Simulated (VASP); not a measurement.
# HBr (C2/m) in VASP: further runs

The runs below take HBr through single point, with r2SCAN.

Program: VASP 6.6.1. These are calculated values, not measurements. Logs are shortened: lines on timing, memory, paths and dates and some standing lists are left out, and cuts for length are marked.

## Step 1: The cell of the first run

It takes space group C2/m (No. 12, monoclinic). The conventional cell has a = 3.337 Å, b = 7.594 Å, c = 4.109 Å, α = 90.00°, β = 112.23°, γ = 90.00°. H (site symmetry 2/m) has 2 Br at 1.67 Å within 2.2 Å. Br (site symmetry 2/m) has 2 H at 1.67 Å within 2.2 Å.

## Step 2: Single point, r2SCAN

POSCAR

```
HBr
1.0
    3.3371903104      0.0000000000      0.0000000000
    0.0000000000      7.5944055448      0.0000000000
   -0.2281851856      0.0000000000      7.6061728530
H Br
4 4
Direct
    0.0000000000      0.0000000000      0.0000000000
    0.0000000000      0.5000000000      0.5000000000
    0.5000000000      0.0000000000      0.5000000000
    0.5000000000      0.5000000000      0.0000000000
    0.5000000000      0.0000000000      0.0000000000
    0.5000000000      0.5000000000      0.5000000000
    0.0000000000      0.0000000000      0.5000000000
    0.0000000000      0.5000000000      0.0000000000
```

INCAR.step1

```
PREC = Accurate
ENCUT = 520
ISMEAR = 0
SIGMA = 0.02
LREAL = F
LASPH = T
NELM = 80
NBANDS = 26
GGA = PE
ALGO = Normal
EDIFF = 1E-4
LWAVE = T
LCHARG = F
```

INCAR.step2

```
PREC = Accurate
ENCUT = 520
EDIFF = 1E-6
ISMEAR = 0
SIGMA = 0.02
LREAL = F
LASPH = T
NELM = 80
ALGO = Normal
ISIF = 2
LWAVE = F
LCHARG = T
METAGGA = R2SCAN
LMIXTAU = T
LELF = T
LVHAR = T
NBANDS = 26
ISTART = 1
```

KPOINTS

```
Automatic mesh
0
Gamma
  8 4 4
  0.5 0.5 0.5
```

Potentials or basis: VASP PAW PBE potentials, release 64 (H, Br).

Launch:

```bash
cat potpaw_PBE.64/H/POTCAR potpaw_PBE.64/Br/POTCAR > POTCAR
cp INCAR.step1 INCAR
mpirun -np 1 vasp_std > vasp.out
cp INCAR.step2 INCAR
mpirun -np 1 vasp_std > vasp.out
```

OUTCAR:

```text
PREC = Accurate
   ENCUT = 520
   EDIFF = 1E-6
   ISMEAR = 0
   LREAL = F
   LASPH = T
   NELM = 80
   ISIF = 2
   METAGGA = R2SCAN
   ISTART = 1

 ion  position               nearest neighbor table
   1  0.000  0.000  0.000-   5 1.67   5 1.67
   2  0.000  0.500  0.500-   6 1.67   6 1.67
   3  0.500  0.000  0.500-   7 1.67   7 1.67
   4  0.500  0.500  0.000-   8 1.67   8 1.67
   5  0.500  0.000  0.000-   1 1.67   1 1.67
   6  0.500  0.500  0.500-   2 1.67   2 1.67
   7  0.000  0.000  0.500-   3 1.67   3 1.67
   8  0.000  0.500  0.000-   4 1.67   4 1.67

  LATTYP: Found a simple monoclinic cell.
 ALAT       =     3.3371903104
 B/A-ratio  =     2.2756884800
 C/A-ratio  =     2.2802400083
 COS(beta)  =    -0.0299865091

  Lattice vectors:

 A1 = (   3.3371903104,   0.0000000000,   0.0000000000)
 A2 = (   0.0000000000,   7.5944055448,   0.0000000000)
 A3 = (  -0.2281851856,   0.0000000000,   7.6061728530)

Analysis of symmetry for initial positions (statically):
=====================================================================
 Subroutine PRICEL returns following result:

  LATTYP: Found a base centered monoclinic cell.
 ALAT       =     3.3371903104
 B/A-ratio  =     2.2756884800
 C/A-ratio  =     1.2311317578
 COS(beta)  =    -0.3783606248

  Lattice vectors:

 A1 = (  -1.6685951552,   3.7972027724,   0.0000000000)
 A2 = (  -1.6685951552,  -3.7972027724,   0.0000000000)
 A3 = (   1.5545025624,   0.0000000000,   3.8030864265)

   4 primitive cells build up your supercell.

 Routine SETGRP: Setting up the symmetry group for a
 simple monoclinic supercell.

 Subroutine GETGRP returns: Found  4 space group operations
 (whereof  4 operations were pure point group operations)
 out of a pool of  4 trial point group operations.

The static configuration has the point symmetry C_2h.

Analysis of symmetry for dynamics (positions and initial velocities):
=====================================================================
 Subroutine PRICEL returns following result:

  LATTYP: Found a base centered monoclinic cell.
 ALAT       =     3.3371903104
 B/A-ratio  =     2.2756884800
 C/A-ratio  =     1.2311317578
 COS(beta)  =    -0.3783606248

  Lattice vectors:

 A1 = (  -1.6685951552,   3.7972027724,   0.0000000000)
 A2 = (  -1.6685951552,  -3.7972027724,   0.0000000000)
[... 113 lines left out ...]
   EDIFFG = 0.1E-04   stopping-criterion for IOM
   NSW    =      0    number of steps for IOM
   IBRION =     -1    ionic relax: 0-MD 1-quasi-New 2-CG
   NFREE  =      0    steps in history (QN), initial steepest desc. (CG)
   ISIF   =      2    stress and relaxation
   ISYM   =      2    0-nonsym 1-usesym 2-fastsym
   POTIM  = 0.5000    time-step for ionic-motion
   TEBEG  =    0.0;   TEEND  =   0.0 temperature during run
   PSTRESS=    0.0 pullay stress
   NELECT =      32.0000    total number of electrons
   NUPDOWN=      -1.0000    fix difference up-down
   EMIN   =  10.00;   EMAX   =-10.00  energy-range for DOS
   EFERMI =   0.00;   METHOD = LEGACY
   ISMEAR =     0;   SIGMA  =   0.02  broadening in eV -4-tet -1-fermi 0-gaus
   EFERMI_NEDOS =   21; number of points for ismear=-14 and -15
   IALGO  =     38    algorithm
   IMIX   =      4    mixing-type and parameters
     AMIX     =   0.40;   BMIX     =  1.00
     AMIX_MAG =   1.60;   BMIX_MAG =  1.00
  volume/ion in A,a.u.               =      24.10       162.61
  Fermi-wavevector in a.u.,A,eV,Ry     =   0.899728  1.700239 11.014055  0.809510
  Thomas-Fermi vector in A             =   2.022598
   LORBIT       =      0    0 simple, 1 ext, 2 COOP (PROOUT), +10 PAW based schemes
   METAGGA = R2SCAN    functional components
   LHFCALC =     F    Hartree Fock is set to
   AEXX    =    0.0000 exact exchange contribution
   IVDW    =     0    specifies the selected vdW correction
   LEPSILON=     F    determine dielectric tensor
   LRPA    =     F    only Hartree local field effects (RPA)
 non-spin polarized calculation
 Gauss-broadening in eV      SIGMA  =   0.02
  energy-cutoff  :      520.00
  volume of cell :      192.77
 maximum number of plane-waves:      5209
 NGX is ok and might be reduce to    28
   NGX = 13   NGY = 29   NGZ = 29

 number of electron      31.9999997 magnetization

 Free energy of the ion-electron system (eV)
  ---------------------------------------------------
  ext. energy  EPLUGINS =         0.00000000
  ---------------------------------------------------
  free energy    TOTEN  =       -66.47289376 eV

  energy without entropy =      -66.47289376  energy(sigma->0) =      -66.47289376

 E-fermi :  -2.7595     XC(G=0):  -7.2602

 val. band max:       -2.9111220529   @ k =  -0.3125   0.1250   0.1250
 cond. band min:      -0.2497485596   @ k =  -0.0625   0.1250   0.1250
 fundamental gap:      2.6613734932
 Fermi energy:        -2.7594504430

 k-point     1 :       0.0625    0.1250    0.1250
  band No.  band energies     occupation
      1     -17.7114      2.00000
      2     -17.5856      2.00000
      3     -17.5833      2.00000
      4     -17.4667      2.00000
      5      -4.6743      2.00000
      6      -4.6681      2.00000
[... 685 lines left out ...]
     25       7.9156      0.00000
     26       8.0411      0.00000

 [... further k-points ...]

------------------------ aborting loop because EDIFF is reached ----------------------------------------

  FORCE on cell =-STRESS in cart. coord.  units (eV):
  Direction    XX          YY          ZZ          XY          YZ          ZX
  --------------------------------------------------------------------------------------
  -------------------------------------------------------------------------------------
  Total       -0.4144935     -0.0385251     -0.0346209      0.0000000      0.0000000      0.1174954
  in kB       -3.4449849     -0.3201943     -0.2877452      0.0000000      0.0000000      0.9765414
  external PRESSURE =      -1.3509748 kB  Pullay stress =       0.0000000 kB

 VOLUME and BASIS-vectors are now :
 -----------------------------------------------------------------------------
  energy-cutoff  :      520.00
  volume of cell :      192.77
      direct lattice vectors                 reciprocal lattice vectors
     3.337190310  0.000000000  0.000000000     0.299653273  0.000000000  0.008989598
     0.000000000  7.594405545  0.000000000     0.000000000  0.131675876  0.000000000
    -0.228185186  0.000000000  7.606172853     0.000000000  0.000000000  0.131472163

 POSITION                                       TOTAL-FORCE (eV/Angst)
 -----------------------------------------------------------------------------------
      0.00000      0.00000      0.00000        -0.000000      0.000000      0.000000
     -0.11409      3.79720      3.80309        -0.000000     -0.000000      0.000000
      1.55450      0.00000      3.80309        -0.000000     -0.000000      0.000000
      1.66860      3.79720      0.00000        -0.000000     -0.000000      0.000000
      1.66860      0.00000      0.00000         0.000000     -0.000000      0.000000
      1.55450      3.79720      3.80309        -0.000000      0.000000      0.000000
     -0.11409      0.00000      3.80309         0.000000     -0.000000      0.000000
      0.00000      3.79720      0.00000         0.000000      0.000000     -0.000000
 -----------------------------------------------------------------------------------
    total drift:                                0.000000      0.000000     -0.000000

  FREE ENERGIE OF THE ION-ELECTRON SYSTEM (eV)
  ---------------------------------------------------
  free  energy   TOTEN  =       -66.4728937594 eV

  energy  without entropy=      -66.4728937594  energy(sigma->0) =      -66.47289376
```

It took 4.8 min on 1 thread of Intel Xeon 6975P-C (Granite Rapids), shared host; peak memory 0.4 GiB.

What came out:

```yaml
Free_energy: -66.4729 eV
Pressure: -0.1 GPa
Band_gap_on_the_k_mesh: 2.66 eV
```

Caveat: the PAW data sets were made with another functional, which shifts forces and pressure a little; a shifted mesh leaves out Γ, where band edges can lie. A k mesh can miss the band edges.

## Step 3: Single point, r2SCAN (shear of c along a, cell held: +3.0 %)

Edit POSCAR of step 2 so:

```diff
@@ -4,3 +4,3 @@
     0.0000000000      7.5944055448      0.0000000000
-   -0.2281851856      0.0000000000      7.6061728530
+    0.2281851856      0.0000000000      7.6061728530
 H Br
```

INCAR.step1 is that of step 2.

INCAR.step2 is that of step 2.

KPOINTS

```
regular mesh
0
Gamma
  8 4 4
```

Potentials or basis: VASP PAW PBE potentials, release 64 (H, Br).

Launch:

```bash
cat potpaw_PBE.64/H/POTCAR potpaw_PBE.64/Br/POTCAR > POTCAR
cp INCAR.step1 INCAR
mpirun -np 1 vasp_std > vasp.out
cp INCAR.step2 INCAR
mpirun -np 1 vasp_std > vasp.out
```

It took 8.4 min on 1 thread of Intel Xeon 6975P-C (Granite Rapids), shared host; peak memory 0.45 GiB.

The run converged. Its results:

```
Free energy            : -66.3113 eV
Pressure               : 0.0 GPa
Band gap on the k mesh : 1.70 eV
```

Stress tensor (GPa, compression positive):
```
 0.02  0.00 -0.10
 0.00 -0.03  0.00
-0.10  0.00 -0.03
```

Levels at points of the mesh, in eV from the valence-band top:
```
           k point  band 13  band 14  band 15  band 16  band 17  band 18  band 19  band 20
(0.00, 0.00, 0.00)    -0.30    -0.26    -0.14    -0.14     1.70     1.86     1.86     2.01
(0.50, 0.00, 0.00)    -0.19    -0.19    -0.19    -0.19     9.15     9.15     9.16     9.16
(0.00, 0.50, 0.00)    -0.33    -0.33    -0.22    -0.22     1.78     1.78     1.93     1.93
(0.50, 0.50, 0.00)    -0.22    -0.22    -0.22    -0.22     8.57     8.57     8.57     8.57
(0.00, 0.00, 0.50)    -0.32    -0.32    -0.22    -0.22     1.78     1.78     1.93     1.93
(0.50, 0.00, 0.50)    -0.24    -0.24    -0.14    -0.14     8.45     8.45     8.69     8.69
(0.00, 0.50, 0.50)    -0.38    -0.38    -0.38    -0.38     1.85     1.85     1.85     1.85
(0.50, 0.50, 0.50)    -0.18    -0.18    -0.12    -0.12     8.06     8.06     8.12     8.12
```

Caveat: the cell differs from its parent crystal (shear of c along a, cell held: +3.0 %); the PAW data sets were made with another functional, which shifts forces and pressure a little.
